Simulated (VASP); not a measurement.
# BN (P6_3mc) in VASP: notebook

Runs on BN. Level: r2SCAN. Tasks: single point.

Program: VASP 6.6.1. These are calculated values, not measurements. Logs are shortened: lines on timing, memory, paths and dates and some standing lists are left out, and cuts for length are marked.

## (1) The cell of the first run

It takes space group P6_3mc (No. 186, hexagonal). The conventional cell has a = 2.540 Å, b = 2.540 Å, c = 4.200 Å, α = 90.00°, β = 90.00°, γ = 120.00°. Within 2.1 Å of B (site symmetry 3m) lie 4 N at 1.55 to 1.58 Å. N (site symmetry 3m) has 4 B at 1.55 to 1.58 Å within 2.1 Å.

## (2) Single point, r2SCAN

File POSCAR:

```
BN
1.0
    2.5400000000      0.0000000000      0.0000000000
   -1.2700000000      2.1997045000      0.0000000000
    0.0000000000      0.0000000000      4.2000000000
B N
2 2
Direct
    0.3333333000      0.6666667000      0.0000000000
    0.6666667000      0.3333333000      0.5000000000
    0.3333333000      0.6666667000      0.3770000000
    0.6666667000      0.3333333000      0.8770000000
```

File INCAR.step1:

```
SYSTEM = BN
PREC = Accurate ; ENCUT = 660
ISMEAR = 0 ; SIGMA = 0.1
LREAL = .False. ; LASPH = .True.
NELM = 120 ; NBANDS = 16
GGA = PE ; ALGO = Normal
EDIFF = 1E-5 ; LWAVE = .True.
LCHARG = .False. ; GGA_COMPAT = .False.
```

File INCAR.step2:

```
SYSTEM = BN
PREC = Accurate ; ENCUT = 660
EDIFF = 1E-6 ; ISMEAR = 0
SIGMA = 0.1 ; LREAL = .False.
LASPH = .True. ; NELM = 120
ALGO = Normal ; ISIF = 2
LWAVE = .False. ; LCHARG = .False.
METAGGA = R2SCAN ; LMIXTAU = .True.
NBANDS = 16 ; ISTART = 1
GGA_COMPAT = .False.
```

File KPOINTS:

```
regular mesh
0
Gamma
  9 9 4
  0 0 0
```

Potentials or basis: VASP PAW PBE potentials, release 64 (B, N).

Run with:

```console
$ cat potpaw_PBE.64/B/POTCAR potpaw_PBE.64/N/POTCAR > POTCAR
$ cp INCAR.step1 INCAR
$ mpirun -np 1 vasp_std > vasp.out
$ cp INCAR.step2 INCAR
$ mpirun -np 1 vasp_std > vasp.out
```

OUTCAR:

```text
SYSTEM = BN
   PREC = Accurate
   ENCUT = 660
   EDIFF = 1E-6
   ISMEAR = 0
   LREAL = .False.
   LASPH = .True.
   NELM = 120
   ISIF = 2
   METAGGA = R2SCAN
   ISTART = 1

 ion  position               nearest neighbor table
   1  0.333  0.667  0.000-   4 1.55   4 1.55   4 1.55   3 1.58
   2  0.667  0.333  0.500-   3 1.55   3 1.55   3 1.55   4 1.58
   3  0.333  0.667  0.377-   2 1.55   2 1.55   2 1.55   1 1.58
   4  0.667  0.333  0.877-   1 1.55   1 1.55   1 1.55   2 1.58

  LATTYP: Found a hexagonal cell.
 ALAT       =     2.5400000000
 C/A-ratio  =     1.6535433071

  Lattice vectors:

 A1 = (   2.5400000000,   0.0000000000,   0.0000000000)
 A2 = (  -1.2700000000,   2.1997045000,   0.0000000000)
 A3 = (   0.0000000000,   0.0000000000,   4.2000000000)

Analysis of symmetry for initial positions (statically):
=====================================================================
 Subroutine PRICEL returns:
 Original cell was already a primitive cell.

 Routine SETGRP: Setting up the symmetry group for a
 hexagonal supercell.

 Subroutine GETGRP returns: Found 12 space group operations
 (whereof  6 operations were pure point group operations)
 out of a pool of 24 trial point group operations.

The static configuration has the point symmetry C_3v.
 The point group associated with its full space group is C_6v.

Analysis of symmetry for dynamics (positions and initial velocities):
=====================================================================
 Subroutine PRICEL returns:
 Original cell was already a primitive cell.

 Routine SETGRP: Setting up the symmetry group for a
 hexagonal supercell.

 Subroutine GETGRP returns: Found 12 space group operations
 (whereof  6 operations were pure point group operations)
 out of a pool of 24 trial point group operations.

The dynamic configuration has the point symmetry C_3v.
 The point group associated with its full space group is C_6v.

 Subroutine INISYM returns: Found 12 space group operations
 (whereof  6 operations are pure point group operations),
 and found     1 'primitive' translations

----------------------------------------------------------------------------------------

                                     Primitive cell

  volume of cell :      23.4664

  direct lattice vectors                    reciprocal lattice vectors
     2.540000000  0.000000000  0.000000000     0.393700787  0.227303258  0.000000000
    -1.270000000  2.199704500  0.000000000     0.000000000  0.454606516  0.000000000
     0.000000000  0.000000000  4.200000000     0.000000000  0.000000000  0.238095238

  length of vectors
     2.540000000  2.539999978  4.200000000     0.454606512  0.454606516  0.238095238

  position of ions in fractional coordinates (direct lattice)
     0.333333300  0.666666700  0.000000000
     0.666666700  0.333333300  0.500000000
     0.333333300  0.666666700  0.377000000
     0.666666700  0.333333300  0.877000000

  ion indices of the primitive-cell ions
   primitive index   ion index
                 1           1
                 2           2
                 3           3
                 4           4

----------------------------------------------------------------------------------------

 KPOINTS: regular mesh

Automatic generation of k-mesh.
 Grid dimensions read from file:
 generate k-points for:    9    9    4

 Generating k-lattice:

  Cartesian coordinates                     Fractional coordinates (reciprocal lattice)
     0.043744532  0.025255918  0.000000000     0.111111111  0.000000000  0.000000000
     0.000000000  0.050511835  0.000000000     0.000000000  0.111111111  0.000000000
     0.000000000  0.000000000  0.059523810     0.000000000  0.000000000  0.250000000

  Length of vectors
     0.050511835  0.050511835  0.059523810

  Shift w.r.t. Gamma in fractional coordinates (k-lattice)
     0.000000000  0.000000000  0.000000000

 Subroutine IBZKPT returns following result:
 ===========================================

 Found     36 irreducible k-points:

 Following reciprocal coordinates:
            Coordinates               Weight
  0.000000  0.000000  0.000000      1.000000
  0.111111  0.000000  0.000000      6.000000
  0.222222  0.000000  0.000000      6.000000
  0.333333  0.000000  0.000000      6.000000
  0.444444  0.000000  0.000000      6.000000
  0.111111  0.111111  0.000000      6.000000
[... 16 lines left out ...]
  0.333333  0.222222  0.250000     24.000000
  0.333333  0.333333  0.250000      4.000000
 [... further k-points ...]
   k-points           NKPTS =     36   k-points in BZ     NKDIM =     36   number of bands    NBANDS=     16
   number of dos      NEDOS =    301   number of ions     NIONS =      4
   total plane-waves  NPLWV =  20736
   dimension x,y,z NGX =    24 NGY =   24 NGZ =   36
   dimension x,y,z NGXF=    48 NGYF=   48 NGZF=   72
   ions per type =               2   2
   NGX,Y,Z   is equivalent  to a cutoff of  15.71, 15.71, 14.25 a.u.
   NGXF,Y,Z  is equivalent  to a cutoff of  31.42, 31.42, 28.50 a.u.
 SYSTEM =  BN
   PREC   = accura    normal or accurate (medium, high low for compatibility)
   ISTART =      1    job   : 0-new  1-cont  2-samecut
   ICHARG =      0    charge: 1-file 2-atom 10-const
   ISPIN  =      1    spin polarized calculation?
   LNONCOLLINEAR =      F non collinear calculations
   LSORBIT =      F    spin-orbit coupling
   LASPH  =      T    aspherical Exc in radial PAW
   ENCUT  =  660.0 eV  48.51 Ry    6.96 a.u.   5.32  5.32  8.80*2*pi/ulx,y,z
   NELM   =    120;   NELMIN=  2; NELMDL=  0     # of ELM steps
   EDIFF  = 0.1E-05   stopping-criterion for ELM
   LREAL  =      F    real-space projection
   EDIFFG = 0.1E-04   stopping-criterion for IOM
   NSW    =      0    number of steps for IOM
   IBRION =     -1    ionic relax: 0-MD 1-quasi-New 2-CG
   NFREE  =      0    steps in history (QN), initial steepest desc. (CG)
   ISIF   =      2    stress and relaxation
   ISYM   =      2    0-nonsym 1-usesym 2-fastsym
   POTIM  = 0.5000    time-step for ionic-motion
   TEBEG  =    0.0;   TEEND  =   0.0 temperature during run
   PSTRESS=    0.0 pullay stress
   NELECT =      16.0000    total number of electrons
   NUPDOWN=      -1.0000    fix difference up-down
   EMIN   =  10.00;   EMAX   =-10.00  energy-range for DOS
   EFERMI =   0.00;   METHOD = LEGACY
   ISMEAR =     0;   SIGMA  =   0.10  broadening in eV -4-tet -1-fermi 0-gaus
   EFERMI_NEDOS =   21; number of points for ismear=-14 and -15
   IALGO  =     38    algorithm
   IMIX   =      4    mixing-type and parameters
     AMIX     =   0.40;   BMIX     =  1.00
     AMIX_MAG =   1.60;   BMIX_MAG =  1.00
  volume/ion in A,a.u.               =       5.87        39.59
  Fermi-wavevector in a.u.,A,eV,Ry     =   1.440895  2.722897 28.248127  2.076179
  Thomas-Fermi vector in A             =   2.559588
   LORBIT       =      0    0 simple, 1 ext, 2 COOP (PROOUT), +10 PAW based schemes
   METAGGA = R2SCAN    functional components
   LHFCALC =     F    Hartree Fock is set to
   AEXX    =    0.0000 exact exchange contribution
   IVDW    =     0    specifies the selected vdW correction
   LEPSILON=     F    determine dielectric tensor
   LRPA    =     F    only Hartree local field effects (RPA)
 non-spin polarized calculation
 Gauss-broadening in eV      SIGMA  =   0.10
  energy-cutoff  :      660.00
  volume of cell :       23.47
 maximum number of plane-waves:       915
 NGX is ok and might be reduce to    24

 number of electron      16.0000001 magnetization

 Free energy of the ion-electron system (eV)
  ---------------------------------------------------
  ext. energy  EPLUGINS =         0.00000000
  ---------------------------------------------------
  free energy    TOTEN  =       -38.26823830 eV

  energy without entropy =      -38.26823830  energy(sigma->0) =      -38.26823830

 E-fermi :   7.9215     XC(G=0): -13.6708

 val. band max:        7.4352959914   @ k =   0.0000   0.0000   0.0000
 cond. band min:      13.3129025075   @ k =   0.3333   0.3333   0.0000
 fundamental gap:      5.8776065161
 Fermi energy:         7.9215426613

 k-point     1 :       0.0000    0.0000    0.0000
  band No.  band energies     occupation
      1     -14.0647      2.00000
      2      -9.7954      2.00000
      3      -3.8620      2.00000
      4       5.2381      2.00000
      5       5.2381      2.00000
      6       7.3240      2.00000
[... 8 lines left out ...]
     15      20.2641      0.00000
     16      24.9699      0.00000

 k-point     2 :       0.1111    0.0000    0.0000
  band No.  band energies     occupation
      1     -13.7859      2.00000
      2      -9.5842      2.00000
      3      -3.5838      2.00000
      4       4.0077      2.00000
      5       4.7378      2.00000
      6       6.4095      2.00000
[... 8 lines left out ...]
     15      21.0925      0.00000
     16      24.4729      0.00000

 k-point     3 :       0.2222    0.0000    0.0000
  band No.  band energies     occupation
      1     -12.9675      2.00000
      2      -9.0106      2.00000
      3      -2.7702      2.00000
      4       1.3986      2.00000
      5       3.7212      2.00000
      6       4.1194      2.00000
[... 8 lines left out ...]
     15      23.0673      0.00000
     16      23.7099      0.00000

 k-point     4 :       0.3333    0.0000    0.0000
  band No.  band energies     occupation
      1     -11.6853      2.00000
      2      -8.3530      2.00000
      3      -1.5159      2.00000
      4      -1.1198      2.00000
      5       1.6282      2.00000
      6       2.8108      2.00000
[... 8 lines left out ...]
     15      24.4618      0.00000
     16      25.2237      0.00000

 k-point     5 :       0.4444    0.0000    0.0000
  band No.  band energies     occupation
      1     -10.2275      2.00000
      2      -8.3337      2.00000
      3      -2.3796      2.00000
      4      -0.4950      2.00000
      5       0.0766      2.00000
      6       2.3029      2.00000
[... 8 lines left out ...]
     15      25.0705      0.00000
     16      26.6168      0.00000

 k-point     6 :       0.1111    0.1111    0.0000
  band No.  band energies     occupation
      1     -13.2368      2.00000
      2      -9.1892      2.00000
      3      -3.0370      2.00000
      4       2.4266      2.00000
      5       3.4505      2.00000
      6       5.1774      2.00000
[... 8 lines left out ...]
     15      22.8989      0.00000
     16      23.9423      0.00000
[... 267 lines left out ...]
 k-point    21 :       0.4444    0.1111    0.2500
  band No.  band energies     occupation
      1      -9.4804      2.00000
      2      -8.5388      2.00000
      3      -2.8804      2.00000
      4      -1.6220      2.00000
      5       1.2884      2.00000
      6       2.3462      2.00000
[... 8 lines left out ...]
     15      25.0256      0.00000
     16      26.2221      0.00000

 k-point    22 :       0.2222    0.2222    0.2500
  band No.  band energies     occupation
      1     -10.6453      2.00000
      2      -8.6486      2.00000
      3      -1.4607      2.00000
      4      -0.2998      2.00000
      5       1.2832      2.00000
      6       1.4001      2.00000
[... 8 lines left out ...]
     15      23.7114      0.00000
     16      24.8383      0.00000

 k-point    23 :       0.3333    0.2222    0.2500
  band No.  band energies     occupation
      1      -9.3759      2.00000
      2      -8.3225      2.00000
      3      -2.1754      2.00000
      4      -1.1863      2.00000
      5      -0.0151      2.00000
      6       1.8946      2.00000
[... 8 lines left out ...]
     15      24.4913      0.00000
     16      25.3771      0.00000

 k-point    24 :       0.3333    0.3333    0.2500
  band No.  band energies     occupation
      1      -8.5414      2.00000
      2      -8.5414      2.00000
      3      -1.7210      2.00000
      4      -1.1461      2.00000
      5      -1.1461      2.00000
      6       0.9201      2.00000
[... 8 lines left out ...]
     15      25.1156      0.00000
     16      25.1156      0.00000

 [... further k-points ...]
[... 5 lines left out ...]
  --------------------------------------------------------------------------------------
  -------------------------------------------------------------------------------------
  Total        0.4680355      0.4680355      0.5125906      0.0000000      0.0000000      0.0000000
  in kB       31.9552347     31.9552340     34.9972453      0.0000000      0.0000000      0.0000000
  external PRESSURE =      32.9692380 kB  Pullay stress =       0.0000000 kB

 VOLUME and BASIS-vectors are now :
 -----------------------------------------------------------------------------
  energy-cutoff  :      660.00
  volume of cell :       23.47
      direct lattice vectors                 reciprocal lattice vectors
     2.540000000  0.000000000  0.000000000     0.393700787  0.227303258  0.000000000
    -1.270000000  2.199704500  0.000000000     0.000000000  0.454606516  0.000000000
     0.000000000  0.000000000  4.200000000     0.000000000  0.000000000  0.238095238

 POSITION                                       TOTAL-FORCE (eV/Angst)
 -----------------------------------------------------------------------------------
     -0.00000      1.46647      0.00000        -0.000000      0.000000      0.241652
      1.27000      0.73323      2.10000         0.000000     -0.000000      0.241652
     -0.00000      1.46647      1.58340         0.000000      0.000000     -0.241652
      1.27000      0.73323      3.68340        -0.000000      0.000000     -0.241652
 -----------------------------------------------------------------------------------
    total drift:                               -0.000079      0.000046      0.000385

  FREE ENERGIE OF THE ION-ELECTRON SYSTEM (eV)
  ---------------------------------------------------
  free  energy   TOTEN  =       -38.2682383033 eV

  energy  without entropy=      -38.2682383033  energy(sigma->0) =      -38.26823830
```

Wall time 62 s (1 thread of Intel Xeon 8481C, shared host); peak memory 0.16 GiB.

What came out:

| Property | Result |
| --- | --- |
| Free energy | -38.2682 eV |
| Pressure | 3.3 GPa |
| Largest force | 0.242 eV/Å |
| Band gap on the k mesh | 5.88 eV (least direct gap 9.07 eV) |

Forces on the atoms (eV/Å):
```
B    0.000  0.000  0.242
B    0.000  0.000  0.242
N    0.000  0.000 -0.242
N    0.000  0.000 -0.242
```

Caveat: the cell stands under pressure; the PAW data sets were made with another functional, which shifts forces and pressure a little.

## (3) Single point, r2SCAN

This run uses another cell than the first one, of 5.89 Å³/atom.

File POSCAR:

```
BN
1.0
    2.5433459619      0.0000000000      0.0000000000
   -1.2716729810      2.2026022136      0.0000000000
    0.0000000000      0.0000000000      4.2069016537
B N
2 2
Direct
    0.3333333333      0.6666666667      0.0011949043
    0.6666666667      0.3333333333      0.5011949043
    0.3333333333      0.6666666667      0.3758050957
    0.6666666667      0.3333333333      0.8758050957
```

File INCAR.step1:

```
SYSTEM = BN
PREC = Accurate
ENCUT = 660
ISMEAR = 0
SIGMA = 0.02
LREAL = .False.
LASPH = .True.
NELM = 120
NBANDS = 16
GGA = PE
ALGO = Normal
EDIFF = 1E-5
LWAVE = .True.
LCHARG = .False.
GGA_COMPAT = .False.
```

File INCAR.step2:

```
SYSTEM = BN
PREC = Accurate
ENCUT = 660
EDIFF = 1E-6
ISMEAR = 0
SIGMA = 0.02
LREAL = .False.
LASPH = .True.
NELM = 120
ALGO = Normal
ISIF = 2
LWAVE = .False.
LCHARG = .False.
METAGGA = R2SCAN
LMIXTAU = .True.
NBANDS = 16
ISTART = 1
GGA_COMPAT = .False.
```

File KPOINTS:

```
Automatic mesh
0
Gamma
  12 12 6
  0 0 0
```

Potentials or basis: VASP PAW PBE potentials, release 64 (B, N).

Run with:

```console
$ cat potpaw_PBE.64/B/POTCAR potpaw_PBE.64/N/POTCAR > POTCAR
$ cp INCAR.step1 INCAR
$ mpirun -np 1 vasp_std > vasp.out
$ cp INCAR.step2 INCAR
$ mpirun -np 1 vasp_std > vasp.out
```

Wall time 2.1 min (1 thread of Intel Xeon 8481C, shared host); peak memory 0.18 GiB.

It converged, with:

```
Free energy            : -38.2724 eV
Pressure               : 1.5 GPa
Largest force          : 0.005 eV/Å
Band gap on the k mesh : 5.72 eV (least direct gap 8.99 eV)
```

Forces on the atoms (eV/Å):
```
B    0.000  0.000  0.005
B    0.000  0.000  0.005
N    0.000  0.000 -0.005
N    0.000  0.000 -0.005
```

Levels at points of the mesh, in eV from the valence-band top:
| k point | band 4 | band 5 | band 6 | band 7 | band 8 | band 9 | band 10 | band 11 | band 12 | band 13 |
| --- | --- | --- | --- | --- | --- | --- | --- | --- | --- | --- |
| (0.00, 0.00, 0.00) | -2.21 | -2.21 | -0.27 | 0.00 | 0.00 | 9.08 | 9.08 | 9.31 | 10.23 | 11.57 |
| (0.50, 0.00, 0.00) | -8.16 | -7.21 | -5.20 | -4.54 | -2.20 | 7.30 | 8.61 | 11.38 | 12.23 | 13.86 |
| (0.00, 0.00, 0.50) | -5.97 | -1.22 | -1.22 | -1.22 | -1.22 | 10.25 | 10.25 | 10.69 | 10.69 | 10.69 |
| (0.50, 0.00, 0.50) | -10.43 | -3.93 | -3.93 | -3.73 | -3.73 | 7.20 | 7.20 | 10.72 | 10.72 | 15.33 |

Caveat: the PAW data sets were made with another functional, which shifts forces and pressure a little. A k mesh can miss the band edges.

## (4) Single point, r2SCAN

This run uses another cell than the first one, of 5.89 Å³/atom.

File POSCAR:

```
BN
1.0
    2.5433459607      0.0000000000      0.0000000000
   -1.2716729804      2.2026022126      0.0000000000
    0.0000000000      0.0000000000      4.2069016577
B N
2 2
Direct
    0.3333333333      0.6666666667      0.0011949042
    0.6666666667      0.3333333333      0.5011949042
    0.3333333333      0.6666666667      0.3758050958
    0.6666666667      0.3333333333      0.8758050958
```

INCAR.step1 is that of step 3.

INCAR.step2 is that of step 3.

KPOINTS is that of step 3.

Run with:

```console
$ cat potpaw_PBE.64/B/POTCAR potpaw_PBE.64/N/POTCAR > POTCAR
$ cp INCAR.step1 INCAR
$ mpirun -np 1 vasp_std > vasp.out
$ cp INCAR.step2 INCAR
$ mpirun -np 1 vasp_std > vasp.out
```

It took 1.7 min on 1 thread of Intel Xeon 8481C, shared host; peak memory 0.18 GiB.

It converged, with:

```
Free energy            : -38.2724 eV
Pressure               : 1.5 GPa
Largest force          : 0.005 eV/Å
Band gap on the k mesh : 5.72 eV (least direct gap 8.99 eV)
```

Forces in eV/Å, atoms in the order of the input:
```
B    0.000  0.000  0.005
B    0.000  0.000  0.005
N    0.000  0.000 -0.005
N    0.000  0.000 -0.005
```

Levels at points of the mesh, in eV from the valence-band top:
```csv
k point,band 6,band 7,band 8,band 9,band 10,band 11
"(0.00, 0.00, 0.00)",-0.27,0.00,0.00,9.08,9.08,9.31
"(0.50, 0.00, 0.00)",-5.20,-4.54,-2.20,7.30,8.61,11.38
"(0.00, 0.00, 0.50)",-1.22,-1.22,-1.22,10.25,10.25,10.69
"(0.50, 0.00, 0.50)",-3.93,-3.73,-3.73,7.20,7.20,10.72
```

Caveat: the PAW data sets were made with another functional, which shifts forces and pressure a little.
